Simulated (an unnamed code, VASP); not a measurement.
**Al2O3 in VASP and in the unnamed code**

```
Al O
1.0
     2.96265    0.00000    0.00000
    -1.48132    2.56573    0.00000
     0.00000    0.00000    7.35487
Al O
2 3
Direct
  0.03707 0.02627 0.27059
  0.99321 0.99123 0.72157
  0.34327 0.66855 0.19971
  0.66333 0.31517 0.80738
  0.96312 0.99878 0.50075
```

Change from the starting cell: all atoms moved at random, sigma 0.05 Å a component.

Alike in both runs: task single point; functional LDA; k mesh 12 × 12 × 4; occupations gaussian, width 0.05 eV; no spin polarisation.

|  | VASP | unnamed code |
| --- | --- | --- |
| version | VASP 6.6.1 | unnamed code |
| potentials or method | VASP PAW LDA potentials, release 64 (Al, O), cutoff 600 eV | scalar-relativistic, plane waves, PAW |
| valence electrons in the cell | 24 | 24 |

```csv
,VASP,unnamed code,unnamed code less VASP
gap on the k mesh at the Fermi level (eV),2.43,2.43,+0.005
least direct gap on the mesh (eV),2.43,2.43,+0.005
pressure (GPa),1.3,0.5,-0.77
"traceless stress, the component that is largest in VASP (GPa)",-1.67,-1.56,+0.110
rms of the force components (eV/Å),0.921,0.893,-0.0279
```

LDA's correlation is that of Perdew and Zunger in VASP and of Perdew and Wang (1992) in the unnamed code. Atom by atom the forces differ by 0.058 eV/Å (rms over components).

Time and hardware:

- unnamed code: 48 s of wall time on 1 thread of an Intel Xeon at 2.5 GHz (Skylake/Cascade Lake), started by `dft run input.yaml --threads 1 --pin off --max-ram 2560MiB --backend cpu --events-out ev --progress --plain --runs-dir out`.

Each run was timed once on a host shared with other jobs, which can slow it. A time includes anything else that the run computed. The unnamed code was a development build. These times show the scale of the cost.
